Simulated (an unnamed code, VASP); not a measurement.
## As: VASP beside the unnamed code

The input INCAR:

```
SYSTEM = As
ALGO = Normal
EDIFF = 1E-7
EDIFFG = -0.0325
ENCUT = 600
GGA = PE
IBRION = 2
ISIF = 3
ISMEAR = 0
LASPH = .TRUE.
LCHARG = .FALSE.
LREAL = .FALSE.
LWAVE = .FALSE.
NELM = 60
NSW = 90
PREC = Accurate
SIGMA = 0.1
```

The input KPOINTS:

```
k-points
0
G
  6 6 4
  0 0 0
```

Contents of POSCAR:

```
As
1.0
    4.3613520577      0.0000000000      0.0000000000
   -2.1806760288      3.7770416768      0.0000000000
    0.0000000000      0.0000000000      7.7940382136
As
2
Direct
    0.3333333333      0.6666666667      0.2500000000
    0.6666666667      0.3333333333      0.7500000000
```

Input for the unnamed code:

```yaml
crystal:
  lattice:
    - [4.3613520577, 0.0, 0.0]
    - [-2.1806760288, 3.7770416768, 0.0]
    - [0.0, 0.0, 7.7940382136]
  atoms:
    - { symbol: As, position: [0.3333333333, 0.6666666667, 0.25] }
    - { symbol: As, position: [0.6666666667, 0.3333333333, 0.75] }
basis:
  ecutwfc: 420
kpoints:
  mp_grid: { grid: [6, 6, 4] }
hamiltonian:
  xc: pbe
scf:
  occupations: { method: gaussian, width: 0.1 }
output:
  forces: true
  stress: true
  eigenvalues: true
relax:
  adjacent_minimum: "off"
  f_tol: 0.0325
  max_steps: 70
  cell: { stress_tol: 0.24 }
```

Alike in both runs: task relaxation of cell and atoms; functional PBE; k mesh 6 × 6 × 4; occupations gaussian, width 0.1 eV; no spin polarisation.

```csv
,VASP,unnamed code
version,VASP 6.6.1,unnamed code
potentials or method,"VASP PAW PBE potentials, release 64 (As), cutoff 600 eV","scalar-relativistic, plane waves, PAW"
valence electrons in the cell,10,30
```

|  | VASP | unnamed code | unnamed code less VASP |
| --- | --- | --- | --- |
| gap on the k mesh at the Fermi level, each at its own relaxed structure (eV) | none | none | - |
| relaxed volume (Å³/atom) | 19.18 | 19.17 | -0.011 |
| relaxed length of the cell vector where the two differ most (Å) | 2.969 | 2.968 | -0.0011 |

A gap of «none» marks a metal or a gap that the smearing closes. VASP's potentials hold 10 valence electrons a cell and the unnamed code's 30, so a difference there can come from the potentials and not from the codes.

Noted on VASP's run: the volume moved by over 15 %.

Time and hardware:

- unnamed code: 7.7 s of wall time on 2 threads of an Intel Xeon 6975P-C (Granite Rapids), started by `dft run input.yaml --threads 2 --pin off --max-ram 5120MiB --backend cpu --events-out ev --progress --plain --runs-dir out`.

Each time is that of a single run on a shared host, so it is rough. The unnamed code's time covers its whole relaxation, of 12 steps. The unnamed code was a development build. These times show the scale of the cost.
